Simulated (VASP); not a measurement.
# Au (P6_3/mmc) in VASP: further runs, part 3 of 3

VASP 6.6.1. The steps go on from the part before.

## Step 5: Relaxation of cell and atoms, PBEsol, target pressure 15 GPa, at which the enthalpy is minimised

This run uses another cell than the first one, of 16.89 Å³/atom.

File INCAR:

```
ALGO = Normal
EDIFF = 1E-7
EDIFFG = -0.02
ENCUT = 500
GGA = PS
GGA_COMPAT = False
IBRION = 2
ISIF = 3
ISMEAR = -1
LASPH = True
LCHARG = False
LREAL = False
LWAVE = False
NELM = 120
NELMIN = 4
NSW = 80
PREC = Accurate
PSTRESS = 150.0
SIGMA = 0.1
```

File KPOINTS:

```
k-points
0
Gamma
  10 10 5
```

File POSCAR:

```
Au
1.0
    2.8800000000      0.0000000000      0.0000000000
   -1.4400000000      2.4941531629      0.0000000000
    0.0000000000      0.0000000000      4.7030400000
Au
2
Direct
    0.3333333333      0.6666666667      0.2500000000
    0.6666666667      0.3333333333      0.7500000000
```

Potentials or basis: VASP PAW PBE potentials, release 64 (Au).

Run with:

```sh
$ cat potpaw_PBE.64/Au/POTCAR > POTCAR
$ mpirun -np 1 vasp_std > vasp.out
```

OUTCAR:

```text
EDIFF = 1E-7
   EDIFFG = -0.02
   ENCUT = 500
   GGA = PS
   IBRION = 2
   ISIF = 3
   ISMEAR = -1
   LASPH = True
   LREAL = False
   NELM = 120
   NELMIN = 4
   NSW = 80
   PREC = Accurate
   PSTRESS = 150.0

 ion  position               nearest neighbor table
   1  0.333  0.667  0.250-   2 2.88   2 2.88   2 2.88   2 2.88   2 2.88   2 2.88
   2  0.667  0.333  0.750-   1 2.88   1 2.88   1 2.88   1 2.88   1 2.88   1 2.88

  LATTYP: Found a hexagonal cell.
 ALAT       =     2.8800000000
 C/A-ratio  =     1.6330000000

  Lattice vectors:

 A1 = (   2.8800000000,   0.0000000000,   0.0000000000)
 A2 = (  -1.4400000000,   2.4941531629,   0.0000000000)
 A3 = (   0.0000000000,   0.0000000000,   4.7030400000)

Analysis of symmetry for initial positions (statically):
[... 732 lines left out ...]

 number of electron      22.0000002 magnetization

------------------------ aborting loop because EDIFF is reached ----------------------------------------
[... 71 lines left out ...]
--------------------------------------- Ionic step       10  -------------------------------------------

 number of electron      22.0000002 magnetization

 Free energy of the ion-electron system (eV)
  ---------------------------------------------------
  ext. energy  EPLUGINS =         0.00000000
  ---------------------------------------------------
  free energy    TOTEN  =        -7.70280244 eV

  energy without entropy =       -7.66357003  energy(sigma->0) =       -7.68318624

 E-fermi :  10.5201     XC(G=0): -13.3155

 val. band max:       10.5056495433   @ k =   0.2000   0.0000   0.2000
 cond. band min:      10.5251088282   @ k =   0.4000   0.0000   0.4000
 fundamental gap:      0.0194592850
 Fermi energy:        10.5200834106

 k-point     1 :       0.0000    0.0000    0.0000
  band No.  band energies     occupation
      1      -0.1855      2.00000
      2       2.3811      2.00000
      3       5.1946      2.00000
      4       5.5296      2.00000
      5       5.5296      2.00000
      6       5.8811      2.00000
      7       5.8811      2.00000
      8       6.7366      2.00000
      9       6.7366      2.00000
     10       8.2631      2.00000
     11       8.2631      2.00000
     12       8.9093      2.00000
     13      13.4944      0.00000
     14      25.0300      0.00000
[... 448 lines left out ...]
  energy  without entropy=       -7.6635700291  energy(sigma->0) =       -7.68318624

  enthalpy is  TOTEN    =        -4.7333975688 eV   P V=        2.9694048740

 reached required accuracy - stopping structural energy minimisation
```

Run time: 99 s. Hardware: 1 thread of Intel Xeon 8481C, shared host; peak memory 0.18 GiB.

What came out:

- Free energy: -7.7028 eV
- Relaxed volume: 15.86 Å³/atom
- Relaxed cell: a = 2.789 Å, b = 2.789 Å, c = 4.709 Å, α = 90.00°, β = 90.00°, γ = 120.00°
- Space group after relaxing (to 0.1 Å): P6_3/mmc (No. 194)
- Energy change on relaxing (the run minimises the enthalpy): +48.2 meV/atom
- Ionic steps: 10
- Pressure after relaxing: 15.0 GPa
- Band gap on the k mesh: zero (bands 11 and 12 overlap by 5.34 eV)

The path:
```
step  energy change (eV)  largest force (eV/Å)  pressure (GPa)  volume (Å³)
   1              0.0000                0.0000            1.59        33.78
   2              1.1702                0.0000           71.16        27.33
   3              0.0905                0.0000           14.23        31.83
   4              0.0977                0.0000           14.86        31.75
   5              0.1015                0.0000           15.18        31.71
   6              0.0999                0.0000           15.18        31.70
   7              0.0996                0.0000           15.27        31.68
   8              0.1003                0.0000           15.34        31.68
   9              0.0828                0.0000           13.83        31.87
  10              0.0964                0.0000           15.01        31.72
```

Final structure:
```
Au
1.0
     2.78869    0.00000    0.00000
    -1.39435    2.41508    0.00000
     0.00000    0.00000    4.70931
Au
2
Direct
  0.33333 0.66667 0.25000
  0.66667 0.33333 0.75000
```

Caveat: the cell is relaxed towards a set pressure, so the run minimises the enthalpy, not the energy; the PAW data sets were made with another functional, which shifts forces and pressure a little; spin-orbit coupling is left out, which moves the levels of the heavy elements.

## Step 6: Relaxation of cell and atoms, PBEsol

This run uses another cell than the first one, of 16.89 Å³/atom.

File INCAR:

```
SYSTEM = Au
ALGO = Normal
EDIFF = 1E-7
EDIFFG = -0.02
ENCUT = 500
GGA = PS
GGA_COMPAT = .FALSE.
IBRION = 2
ISIF = 3
ISMEAR = -1
LASPH = .TRUE.
LCHARG = .FALSE.
LREAL = .FALSE.
LWAVE = .FALSE.
NELM = 120
NELMIN = 4
NSW = 80
PREC = Accurate
SIGMA = 0.1
```

File KPOINTS:

```
k-points
0
G
  10 10 5
  0 0 0
```

POSCAR is that of step 5.

Potentials or basis: VASP PAW PBE potentials, release 64 (Au).

Run with:

```sh
$ cat potpaw_PBE.64/Au/POTCAR > POTCAR
$ mpirun -np 1 vasp_std > vasp.out
```

It took 74 s on 1 thread of Intel Xeon 8481C, shared host; peak memory 0.17 GiB.

The run converged. Its results:

```yaml
Free_energy: -7.8046 eV
Relaxed_volume: 17.04 Å³/atom
Relaxed_cell: a = 2.854 Å, b = 2.854 Å, c = 4.831 Å, α = 90.00°, β = 90.00°, γ = 120.00°
Space_group_after_relaxing_to_0.1_Å: P6_3/mmc (No. 194)
Energy_gained_by_relaxing: 2.7 meV/atom
Ionic_steps: 10
Pressure_after_relaxing: 0.0 GPa
Band_gap_on_the_k_mesh: zero (bands 11 and 12 overlap by 5.03 eV)
```

Step by step:
```tsv
step	energy change (eV)	largest force (eV/Å)	pressure (GPa)	volume (Å³)
1	0.0000	0.0000	1.59	33.78
2	0.0010	0.0000	-2.44	34.61
3	-0.0022	0.0000	-0.31	34.15
4	-0.0035	0.0000	-0.22	34.13
5	-0.0050	0.0000	-0.03	34.09
6	-0.0049	0.0000	0.47	34.00
7	-0.0054	0.0000	0.17	34.05
8	-0.0054	0.0000	0.20	34.04
9	-0.0053	0.0000	-0.51	34.19
10	-0.0055	0.0000	0.02	34.08
```

Final structure:
```xyz
2
Lattice="2.8542 0.0000 0.0000 -1.4271 2.4718 0.0000 0.0000 0.0000 4.8311" Properties=species:S:1:pos:R:3 pbc="T T T"
Au    0.0000    1.6479    1.2078
Au    1.4271    0.8239    3.6233
```

Levels at points of the mesh, in eV from the Fermi level:
| k point | band 7 | band 8 | band 9 | band 10 | band 11 | band 12 | band 13 | band 14 | band 15 |
| --- | --- | --- | --- | --- | --- | --- | --- | --- | --- |
| (0.00, 0.00, 0.00) | -4.27 | -3.50 | -3.50 | -2.16 | -2.16 | -1.25 | 2.58 | 14.61 | 15.56 |
| (0.50, 0.00, 0.00) | -3.70 | -1.94 | -1.82 | -1.65 | 0.38 | 1.62 | 5.68 | 7.23 | 7.31 |

Caveat: the PAW data sets were made with another functional, which shifts forces and pressure a little; spin-orbit coupling is left out, which moves the levels of the heavy elements.

## Step 7: Single point, PBEsol

This run uses another cell than the first one, of 14.47 Å³/atom.

File INCAR:

```
SYSTEM = Au
  ALGO = Normal
  EDIFF = 1E-6
  ENCUT = 500
  GGA = PS
  GGA_COMPAT = .FALSE.
  ISIF = 2
  ISMEAR = -1
  LASPH = .TRUE.
  LCHARG = .TRUE.
  LELF = .TRUE.
  LREAL = .FALSE.
  LVHAR = .TRUE.
  LWAVE = .FALSE.
  NBANDS = 18
  NELM = 120
  PREC = Accurate
  SIGMA = 0.1
```

KPOINTS is that of step 6.

File POSCAR:

```
Au
1.0
    2.7057995073      0.0000000000      0.0000000000
   -1.3528997536      2.3432911108      0.0000000000
    0.0000000000      0.0000000000      4.5643267409
Au
2
Direct
    0.3333333333      0.6666666667      0.2500000000
    0.6666666667      0.3333333333      0.7500000000
```

Potentials or basis: VASP PAW PBE potentials, release 64 (Au).

Run with:

```sh
$ cat potpaw_PBE.64/Au/POTCAR > POTCAR
$ mpirun -np 1 vasp_std > vasp.out
```

OUTCAR:

```text
SYSTEM = Au
   EDIFF = 1E-6
   ENCUT = 500
   GGA = PS
   ISIF = 2
   ISMEAR = -1
   LASPH = .TRUE.
   LREAL = .FALSE.
   NELM = 120
   PREC = Accurate

 ion  position               nearest neighbor table
   1  0.333  0.667  0.250-   2 2.77   2 2.77   2 2.77   2 2.77   2 2.77   2 2.77
   2  0.667  0.333  0.750-   1 2.77   1 2.77   1 2.77   1 2.77   1 2.77   1 2.77

  LATTYP: Found a hexagonal cell.
 ALAT       =     2.7057995073
 C/A-ratio  =     1.6868680509

  Lattice vectors:

[... 693 lines left out ...]
------------------------ aborting loop because EDIFF is reached ----------------------------------------

  FORCE on cell =-STRESS in cart. coord.  units (eV):
  Direction    XX          YY          ZZ          XY          YZ          ZX
  --------------------------------------------------------------------------------------
  -------------------------------------------------------------------------------------
  Total        8.0680811      8.0680811      8.0485987      0.0000000      0.0000000      0.0000000
  in kB      446.6653374    446.6653374    445.5867558      0.0000000      0.0000000      0.0000000
  external PRESSURE =     446.3058102 kB  Pullay stress =       0.0000000 kB

 VOLUME and BASIS-vectors are now :
 -----------------------------------------------------------------------------
  energy-cutoff  :      500.00
  volume of cell :       28.94
      direct lattice vectors                 reciprocal lattice vectors
     2.705799507  0.000000000  0.000000000     0.369576533  0.213375111  0.000000000
    -1.352899754  2.343291111  0.000000000     0.000000000  0.426750221  0.000000000
     0.000000000  0.000000000  4.564326741     0.000000000  0.000000000  0.219090362

 POSITION                                       TOTAL-FORCE (eV/Angst)
 -----------------------------------------------------------------------------------
     -0.00000      1.56219      1.14108        -0.000000      0.000000      0.000000
      1.35290      0.78110      3.42325         0.000000     -0.000000      0.000000
 -----------------------------------------------------------------------------------
    total drift:                               -0.000000      0.000000     -0.000000

  FREE ENERGIE OF THE ION-ELECTRON SYSTEM (eV)
  ---------------------------------------------------
  free  energy   TOTEN  =        -7.2049772764 eV

  energy  without entropy=       -7.1683852484  energy(sigma->0) =       -7.18668126
```

stdout:

```text
POSCAR found type information on POSCAR Au
 POSCAR found :  1 types and       2 ions
 scaLAPACK will be used
 -----------------------------------------------------------------------------
|                                                                             |
|                                                                             |
|     You enforced a specific xc type in the INCAR file but a different       |
|     I HOPE YOU KNOW WHAT YOU ARE DOING!                                     |
|                                                                             |
 -----------------------------------------------------------------------------

 LDA part: xc-table for (Slater+PW92), standard interpolation
 POSCAR, INCAR and KPOINTS ok, starting setup
 FFT: planning ... GRIDC
 FFT: planning ... GRID_SOFT
 FFT: planning ... GRID
 WAVECAR not read
 entering main loop
```

Run time: 15 s. Hardware: 1 thread of Intel Xeon 8481C, shared host; peak memory 0.15 GiB.

Results:

```yaml
Free_energy: -7.2050 eV
Pressure: 44.6 GPa
Band_gap_on_the_k_mesh: zero (bands 11 and 12 overlap by 5.79 eV)
```

Stress tensor (GPa, compression positive):
```
44.67  0.00  0.00
 0.00 44.67  0.00
 0.00  0.00 44.56
```

Caveat: the cell stands under pressure; the PAW data sets were made with another functional, which shifts forces and pressure a little; spin-orbit coupling is left out, which moves the levels of the heavy elements.

## Step 8: Overview

```csv
task,cell,gap on the mesh (eV),pressure (GPa)
single point,"a = 2.856, b = 2.856, c = 4.832 Å, angles 90.0, 90.0, 120.0°, 2 atoms",none,-0.3
single point,"a = 2.742, b = 2.742, c = 4.630 Å, angles 90.0, 90.0, 120.0°, 2 atoms",none,29.6
relaxation of cell and atoms,"relaxed to 45 GPa from a = 2.880, b = 2.880, c = 4.703 Å, angles 90.0, 90.0, 120.0°, 2 atoms",none,45.0
relaxation of cell and atoms,"relaxed to 15 GPa from a = 2.880, b = 2.880, c = 4.703 Å, angles 90.0, 90.0, 120.0°, 2 atoms",none,15.0
relaxation of cell and atoms,"relaxed from a = 2.880, b = 2.880, c = 4.703 Å, angles 90.0, 90.0, 120.0°, 2 atoms",none,0.0
single point,"a = 2.706, b = 2.706, c = 4.564 Å, angles 90.0, 90.0, 120.0°, 2 atoms",none,44.6
```

Alike in all rows: level PBEsol; potentials or basis VASP PAW PBE potentials, release 64 (Au); no spin polarisation; k mesh 10 × 10 × 5; cutoff (eV) 500; smearing fermi-dirac 0.1 eV.

Caveats: the PAW data sets were made with another functional, which shifts forces and pressure a little; spin-orbit coupling is left out, which moves the levels of the heavy elements; the cell stands under pressure (at least some runs); the cell is relaxed towards a set pressure, so the run minimises the enthalpy, not the energy (at least some runs).

Total energies depend on the potentials used, so only differences within one code and one set of settings carry meaning.

The gap in the log of VASP goes by the Fermi energy; the results here count the filled bands.